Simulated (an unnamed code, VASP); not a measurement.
ZrS: VASP beside the unnamed code

Contents of POSCAR:

```
ZrS
1.0
    0.0000000000      2.6516514692      2.6908384368
    2.6516514692      0.0000000000      2.6908384368
    2.6516514692      2.6516514692      0.0000000000
Zr S
1 1
Direct
    0.0000000000      0.0000000000      0.0000000000
    0.5000000000      0.5000000000      0.5000000000
```

Contents of INCAR.step1:

```
PREC = Accurate
ENCUT = 520
ISMEAR = 0
SIGMA = 0.15
LREAL = False
LASPH = True
NELM = 60
NBANDS = 16
GGA = PE
ALGO = Normal
EDIFF = 1E-4
LWAVE = True
LCHARG = False
```

Contents of INCAR.step2:

```
PREC = Accurate
ENCUT = 520
EDIFF = 1E-6
ISMEAR = 0
SIGMA = 0.15
LREAL = False
LASPH = True
NELM = 60
ALGO = Normal
ISIF = 2
LWAVE = False
LCHARG = False
METAGGA = R2SCAN
LMIXTAU = True
NBANDS = 16
ISTART = 1
```

File KPOINTS:

```
Automatic mesh
0
Gamma
  20 20 20
```

Input for the unnamed code:

```yaml
crystal:
  lattice:
    - [0.0, 2.6516514692, 2.6908384368]
    - [2.6516514692, 0.0, 2.6908384368]
    - [2.6516514692, 2.6516514692, 0.0]
  atoms:
    - { symbol: Zr, position: [0.0, 0.0, 0.0] }
    - { symbol: S, position: [0.5, 0.5, 0.5] }
basis:
  ecutwfc: 500
kpoints:
  mp_grid: { grid: [20, 20, 20] }
hamiltonian:
  xc: r2scan
scf:
  occupations: { method: gaussian, width: 0.15 }
output:
  forces: true
  stress: true
  eigenvalues: true
```

Change from the starting cell: strain +0.015 along x and y, +0.030 along z, atoms carried along.

Alike in both runs: task single point; functional r2SCAN; k mesh 20 × 20 × 20; occupations gaussian, width 0.15 eV; no spin polarisation.

|  | VASP | unnamed code |
| --- | --- | --- |
| version | VASP 6.6.1 | unnamed code |
| potentials or method | VASP PAW PBE potentials, release 64 (Zr_sv, S) | scalar-relativistic, plane waves, PAW |
| plane-wave cutoff (eV) | 520 | 500 |
| valence electrons in the cell | 18 | 18 |

```csv
,VASP,unnamed code,unnamed code less VASP
gap on the k mesh at the Fermi level (eV),none,none,-
pressure (GPa),-7.3,-7.2,+0.02
"traceless stress, the component that is largest in VASP (GPa)",-1.94,-1.93,+0.004
```

VASP's potentials were made for PBE, not for r2SCAN. A gap of «none» marks a metal or a gap that the smearing closes.

Time and hardware:

|  | VASP | unnamed code |
| --- | --- | --- |
| wall time | not given | 12 s |
| run on | 1 core | 2 threads |
| processor | Intel Xeon Platinum 8375C (Ice Lake) | Intel Xeon 6975P-C (Granite Rapids) |
| launch command | `mpirun -np 1 vasp_std > vasp.out` | `dft run input.yaml --threads 2 --pin off --max-ram 5120MiB --backend cpu --events-out ev --progress --plain --runs-dir out` |

Each run was timed once on a host shared with other jobs, which can slow it. A time includes anything else that the run computed. The unnamed code was a development build. These times show the scale of the cost.
